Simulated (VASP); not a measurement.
# BH3 (P2_1/c) in VASP: electric field gradients with r2SCAN

Aim: the electric field gradients of BH3 with r2SCAN.

All numbers are computed with VASP 6.6.1; they aren't measurements. Logs are shortened: lines on timing, memory, paths and dates and some standing lists are left out, and cuts for length are marked.

**1. The cell of the first run**

Symmetry: P2_1/c, No. 14, monoclinic system. The conventional cell has a = 4.404 Å, b = 6.501 Å, c = 6.244 Å, α = 90.00°, β = 117.40°, γ = 90.00°. Within 1.6 Å of B (site symmetry 1) lie 4 H at 1.19 to 1.32 Å. H (site symmetry 1) has 1 B at 1.20 Å within 1.6 Å. Within 1.8 Å of H (site symmetry 1) lie 2 B at 1.32 Å. H (site symmetry 1) has 1 B at 1.19 Å within 1.6 Å.

**2. Electric field gradients, r2SCAN**

POSCAR reads:

```
BH3
1.0
    4.4043000000      0.0000000000      0.0000000000
    0.0000000000      6.5007000000      0.0000000000
   -2.8732200000      0.0000000000      5.5441700000
B H
4 12
Direct
    0.6415522394      0.5409735253      0.6449959008
    0.3584477606      0.0409735253      0.8550040992
    0.3584477606      0.4590264747      0.3550040992
    0.6415522394      0.9590264747      0.1449959008
    0.5954134940      0.4901763120      0.8116599608
    0.4045865060      0.9901763120      0.6883400392
    0.4045865060      0.5098236880      0.1883400392
    0.5954134940      0.0098236880      0.3116599608
    0.3580434276      0.6238940652      0.4778001051
    0.6419565724      0.1238940652      0.0221998949
    0.6419565724      0.3761059348      0.5221998949
    0.3580434276      0.8761059348      0.9778001051
    0.8780631231      0.6475366334      0.6731718190
    0.1219368769      0.1475366334      0.8268281810
    0.1219368769      0.3524633666      0.3268281810
    0.8780631231      0.8524633666      0.1731718190
```

INCAR.step1 reads:

```
  PREC = Accurate
  ENCUT = 520
  ISMEAR = -1
  SIGMA = 0.02
  LREAL = Auto
  LASPH = T
  NELM = 100
  NBANDS = 26
  GGA = PE
  ALGO = Normal
  EDIFF = 1E-4
  LWAVE = T
  LCHARG = F
```

INCAR.step2 reads:

```
  PREC = Accurate
  ENCUT = 520
  EDIFF = 1E-8
  ISMEAR = -1
  SIGMA = 0.02
  LREAL = Auto
  LASPH = T
  NELM = 100
  ALGO = Normal
  ISIF = 2
  LWAVE = F
  LCHARG = F
  METAGGA = R2SCAN
  LMIXTAU = T
  LEFG = T
  NBANDS = 26
  ISTART = 1
```

KPOINTS reads:

```
Automatic mesh
0
Gamma
  7 5 5
```

Potentials or basis: VASP PAW PBE potentials, release 64 (B, H).

Run with:

```bash
> cat potpaw_PBE.64/B/POTCAR potpaw_PBE.64/H/POTCAR > POTCAR
> cp INCAR.step1 INCAR
> mpirun -np 1 vasp_std > vasp.out
> cp INCAR.step2 INCAR
> mpirun -np 1 vasp_std > vasp.out
```

OUTCAR:

```text
PREC = Accurate
   ENCUT = 520
   EDIFF = 1E-8
   ISMEAR = -1
   LREAL = Auto
   LASPH = T
   NELM = 100
   ISIF = 2
   METAGGA = R2SCAN
   ISTART = 1

 ion  position               nearest neighbor table
   1  0.642  0.541  0.645-  13 1.19   5 1.20  11 1.32   9 1.32   3 1.74
   2  0.358  0.041  0.855-  14 1.19   6 1.20  12 1.32  10 1.32   4 1.74
   3  0.358  0.459  0.355-  15 1.19   7 1.20   9 1.32  11 1.32   1 1.74
   4  0.642  0.959  0.145-  16 1.19   8 1.20  10 1.32  12 1.32   2 1.74
   5  0.595  0.490  0.812-   1 1.20
   6  0.405  0.990  0.688-   2 1.20
   7  0.405  0.510  0.188-   3 1.20
   8  0.595  0.010  0.312-   4 1.20
   9  0.358  0.624  0.478-   3 1.32   1 1.32
  10  0.642  0.124  0.022-   4 1.32   2 1.32
  11  0.642  0.376  0.522-   1 1.32   3 1.32
  12  0.358  0.876  0.978-   2 1.32   4 1.32
  13  0.878  0.648  0.673-   1 1.19
  14  0.122  0.148  0.827-   2 1.19
  15  0.122  0.352  0.327-   3 1.19
  16  0.878  0.852  0.173-   4 1.19

  LATTYP: Found a simple monoclinic cell.
 ALAT       =     4.4043000000
 B/A-ratio  =     1.4759893740
 C/A-ratio  =     1.3059277855
 COS(beta)  =    -0.2661961855

  Lattice vectors:

 A1 = (   4.4043000000,   0.0000000000,   0.0000000000)
 A2 = (   0.0000000000,  -6.5007000000,   0.0000000000)
 A3 = (  -1.5310800000,   0.0000000000,  -5.5441700000)

Analysis of symmetry for initial positions (statically):
=====================================================================
 Subroutine PRICEL returns:
 Original cell was already a primitive cell.

 Routine SETGRP: Setting up the symmetry group for a
 simple monoclinic supercell.

 Subroutine GETGRP returns: Found  4 space group operations
 (whereof  2 operations were pure point group operations)
 out of a pool of  4 trial point group operations.

The static configuration has the point symmetry S_2 .
 The point group associated with its full space group is C_2h.

Analysis of symmetry for dynamics (positions and initial velocities):
=====================================================================
 Subroutine PRICEL returns:
 Original cell was already a primitive cell.
[... 841 lines left out ...]

 [bands above 24 left out]

------------------------ aborting loop because EDIFF is reached ----------------------------------------

  FORCE on cell =-STRESS in cart. coord.  units (eV):
  Direction    XX          YY          ZZ          XY          YZ          ZX
  --------------------------------------------------------------------------------------
  -------------------------------------------------------------------------------------
  Total       -0.9094132     -0.7826919     -0.5403018      0.0000000      0.0000000      0.2071781
  in kB       -9.1790613     -7.9000136     -5.4534765      0.0000000      0.0000000      2.0911290
  external PRESSURE =      -7.5108505 kB  Pullay stress =       0.0000000 kB

 VOLUME and BASIS-vectors are now :
 -----------------------------------------------------------------------------
  energy-cutoff  :      520.00
  volume of cell :      158.74
      direct lattice vectors                 reciprocal lattice vectors
     4.404300000  0.000000000  0.000000000     0.227050837  0.000000000  0.117667208
     0.000000000  6.500700000  0.000000000     0.000000000  0.153829588  0.000000000
    -2.873220000  0.000000000  5.544170000     0.000000000  0.000000000  0.180369650

 POSITION                                       TOTAL-FORCE (eV/Angst)
 -----------------------------------------------------------------------------------
      0.97237      3.51671      3.57597         0.035447      0.053389      0.141127
     -0.87790      0.26636      4.74029        -0.035447      0.053389     -0.141127
      0.55871      2.98399      1.96820        -0.035447     -0.053389     -0.141127
      2.40898      6.23434      0.80388         0.035447     -0.053389      0.141127
      0.29030      3.18649      4.49998         0.063152      0.028668     -0.103596
     -0.19583      6.43684      3.81627        -0.063152      0.028668      0.103596
[... 8 lines left out ...]
     -0.40200      2.29126      1.81199         0.093458      0.068909      0.029355
      3.36969      5.54161      0.96009        -0.093458      0.068909     -0.029355
 -----------------------------------------------------------------------------------
    total drift:                                0.000000      0.000000     -0.000000

  FREE ENERGIE OF THE ION-ELECTRON SYSTEM (eV)
  ---------------------------------------------------
  free  energy   TOTEN  =       -71.5445943585 eV

  energy  without entropy=      -71.5445943584  energy(sigma->0) =      -71.54459436

 Electric field gradients (V/A^2)
---------------------------------------------------------------------
 ion       V_xx      V_yy      V_zz      V_xy      V_xz      V_yz
---------------------------------------------------------------------
   1      -8.298    14.228    -5.930   -26.952    10.562     1.286
   2      -8.298    14.228    -5.930    26.952    10.562    -1.286
   3      -8.298    14.228    -5.930   -26.952    10.562     1.286
   4      -8.298    14.228    -5.930    26.952    10.562    -1.286
   5      -0.380    -7.202     7.582     4.259   -12.946    -6.426
   6      -0.380    -7.202     7.582    -4.259   -12.946     6.426
[... 8 lines left out ...]
  15       9.240     0.330    -9.570    13.510     3.334     2.359
  16       9.240     0.330    -9.570   -13.510     3.334    -2.359
---------------------------------------------------------------------

 Electric field gradients after diagonalization (V/A^2)
 (convention: |V_zz| > |V_xx| > |V_yy|)
----------------------------------------------------------------------
 ion       V_xx      V_yy      V_zz     asymmetry (V_yy - V_xx)/ V_zz
----------------------------------------------------------------------
   1     -30.049    -2.742    32.791       0.833
   2     -30.049    -2.742    32.791       0.833
   3     -30.049    -2.742    32.791       0.833
   4     -30.049    -2.742    32.791       0.833
   5     -10.144    -9.232    19.376       0.047
   6     -10.144    -9.232    19.376       0.047
[... 8 lines left out ...]
  15     -10.145    -9.438    19.583       0.036
  16     -10.145    -9.438    19.583       0.036
----------------------------------------------------------------------

           NMR quadrupolar parameters

 Cq : quadrupolar parameter    Cq=e*Q*V_zz/h
 eta: asymmetry parameters     (V_yy - V_xx)/ V_zz
 Q  : nuclear electric quadrupole moment in mb (millibarn)
----------------------------------------------------------------------
 ion       Cq(MHz)       eta       Q (mb)
----------------------------------------------------------------------
   1       0.079       0.833       1.000
   2       0.079       0.833       1.000
   3       0.079       0.833       1.000
   4       0.079       0.833       1.000
   5       0.047       0.047       1.000
   6       0.047       0.047       1.000
[... 8 lines left out ...]
  15       0.047       0.036       1.000
  16       0.047       0.036       1.000
----------------------------------------------------------------------
```

OUTCAR.step1:

```text
PREC = Accurate
   ENCUT = 520
   ISMEAR = -1
   LREAL = Auto
   LASPH = T
   NELM = 100
[... 921 lines left out ...]
      0.29030      3.18649      4.49998        -0.008467     -0.005642      0.003968
     -0.19583      6.43684      3.81627         0.008467     -0.005642     -0.003968
[... 8 lines left out ...]
     -0.40200      2.29126      1.81199        -0.007986     -0.006046      0.002324
      3.36969      5.54161      0.96009         0.007986     -0.006046     -0.002324
 -----------------------------------------------------------------------------------
    total drift:                                0.000000      0.000000     -0.000000

  FREE ENERGIE OF THE ION-ELECTRON SYSTEM (eV)
  ---------------------------------------------------
  free  energy   TOTEN  =       -68.0139341731 eV

  energy  without entropy=      -68.0139341731  energy(sigma->0) =      -68.01393417
```

OSZICAR.step1:

```text
N       E                     dE             d eps       ncg     rms          rms(c)
DAV:   1     0.335343341664E+02    0.33534E+02   -0.92985E+03  2808   0.737E+02
DAV:   2    -0.683227695643E+02   -0.10186E+03   -0.98401E+02  3432   0.147E+02
DAV:   3    -0.740792429198E+02   -0.57565E+01   -0.57323E+01  3764   0.350E+01
DAV:   4    -0.741228221424E+02   -0.43579E-01   -0.43558E-01  3520   0.342E+00
DAV:   5    -0.741233280103E+02   -0.50587E-03   -0.50581E-03  4038   0.341E-01    0.129E+01
DAV:   6    -0.694821307791E+02    0.46412E+01   -0.36175E+00  3276   0.751E+00    0.715E+00
DAV:   7    -0.680181464020E+02    0.14640E+01   -0.33725E+00  3502   0.705E+00    0.169E+00
DAV:   8    -0.680134874740E+02    0.46589E-02   -0.24704E-01  3262   0.230E+00    0.314E-01
DAV:   9    -0.680123246980E+02    0.11628E-02   -0.23247E-02  3442   0.702E-01    0.188E-01
DAV:  10    -0.680137492173E+02   -0.14245E-02   -0.26948E-03  3306   0.244E-01    0.719E-02
DAV:  11    -0.680139519074E+02   -0.20269E-03   -0.69607E-04  3422   0.137E-01    0.256E-02
DAV:  12    -0.680139341731E+02    0.17734E-04   -0.11175E-04  2244   0.505E-02
   1 F= -.68013934E+02 E0= -.68013934E+02  d E =-.158477E-10
```

It took 18 min on 1 thread of Oxide Virtual Turin-like, shared host; peak memory 0.34 GiB.

What came out:

| Quantity | Value |
| --- | --- |
| Free energy | -71.5446 eV |
| Pressure | -0.8 GPa |
| Largest force | 0.155 eV/Å |
| Band gap on the k mesh | 5.93 eV, indirect (least direct gap 6.01 eV) |

Forces in eV/Å, atoms in the order of the input:
```
B    0.035  0.053  0.141
B   -0.035  0.053 -0.141
B   -0.035 -0.053 -0.141
B    0.035 -0.053  0.141
H    0.063  0.029 -0.104
H   -0.063  0.029  0.104
H   -0.063 -0.029  0.104
H    0.063 -0.029 -0.104
H    0.052 -0.071  0.016
H   -0.052 -0.071 -0.016
H   -0.052  0.071 -0.016
H    0.052  0.071  0.016
H   -0.093 -0.069 -0.029
H    0.093 -0.069  0.029
H    0.093  0.069  0.029
H   -0.093  0.069 -0.029
```

Stress tensor (GPa, compression positive):
```
-0.92  0.00  0.21
 0.00 -0.79  0.00
 0.21  0.00 -0.55
```

Levels at points of the mesh, in eV from the valence-band top:
```
           k point  band 8  band 9  band 10  band 11  band 12  band 13  band 14  band 15  band 16  band 17
(0.00, 0.00, 0.00)   -1.71   -1.62    -1.56    -0.33     0.00     6.01     6.97     8.42     8.64     9.72
```

Electric field gradients, principal values (V/Å²):
```tsv
atom	least	middle	greatest (by size)
1 B	-2.742	-30.049	32.791
2 B	-2.742	-30.049	32.791
3 B	-2.742	-30.049	32.791
4 B	-2.742	-30.049	32.791
5 H	-9.232	-10.144	19.376
6 H	-9.232	-10.144	19.376
7 H	-9.232	-10.144	19.376
8 H	-9.232	-10.144	19.376
9 H	5.221	7.928	-13.149
10 H	5.221	7.928	-13.149
11 H	5.221	7.928	-13.149
12 H	5.221	7.928	-13.149
13 H	-9.438	-10.145	19.583
14 H	-9.438	-10.145	19.583
15 H	-9.438	-10.145	19.583
16 H	-9.438	-10.145	19.583
```

Caveat: without QUAD_EFG the Cq values of the log hold for a quadrupole moment of 1 mb, not for the nuclei; the PAW data sets were made with another functional, which shifts forces and pressure a little.
